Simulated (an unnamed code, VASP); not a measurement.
**Te2Mo in VASP and in the unnamed code**

```xyz
3
Lattice="3.4350 0.0000 0.0000 -1.7175 2.9748 0.0000 0.0000 0.0000 32.0000" Properties=species:S:1:pos:R:3 pbc="T T T"
Mo    0.0000    0.0000   16.0000
Te    0.0000    1.9832   17.7695
Te    0.0000    1.9832   14.2305
```

Alike in both runs: task single point; functional PBE; dispersion D3(BJ); k mesh 9 × 9 × 1; occupations gaussian, width 0.02 eV; no spin polarisation.

```csv
,VASP,unnamed code
version,VASP 6.6.1,unnamed code
potentials or method,"VASP PAW PBE potentials, release 64 (Mo_sv, Te), cutoff 400 eV","scalar-relativistic, plane waves, PAW"
valence electrons in the cell,26,46
```

The unnamed code gave:

```
gap on the k mesh at the Fermi level (eV) : 1.29
least direct gap on the mesh (eV)         : 1.29
rms of the force components (eV/Å)        : 0.534
```

Question: What did VASP give for the same quantities?

Answer: gap on the k mesh at the Fermi level (eV): 1.29; least direct gap on the mesh (eV): 1.29; rms of the force components (eV/Å): 0.543.

Atom by atom the forces differ by 0.009 eV/Å (rms over components). VASP's potentials hold 26 valence electrons a cell and the unnamed code's 46, so a difference there can come from the potentials and not from the codes.

Neither program's run includes spin-orbit coupling.

Run times:

|  | VASP | unnamed code |
| --- | --- | --- |
| wall time | not given | 10 s |
| run on | 1 core | 1 thread |
| processor | Intel Xeon 6975P-C (Granite Rapids) | Arm Neoverse V2 |
| launch command | `mpirun -np 1 vasp_std > vasp.out` | `dft run input.yaml --threads 1 --pin off --max-ram 3072MiB --backend cpu --events-out ev --progress --plain --runs-dir out` |

Each run was timed once on a shared host, so it is rough. A time includes anything else that the run computed. The unnamed code was a development build. These times show the scale of the cost.
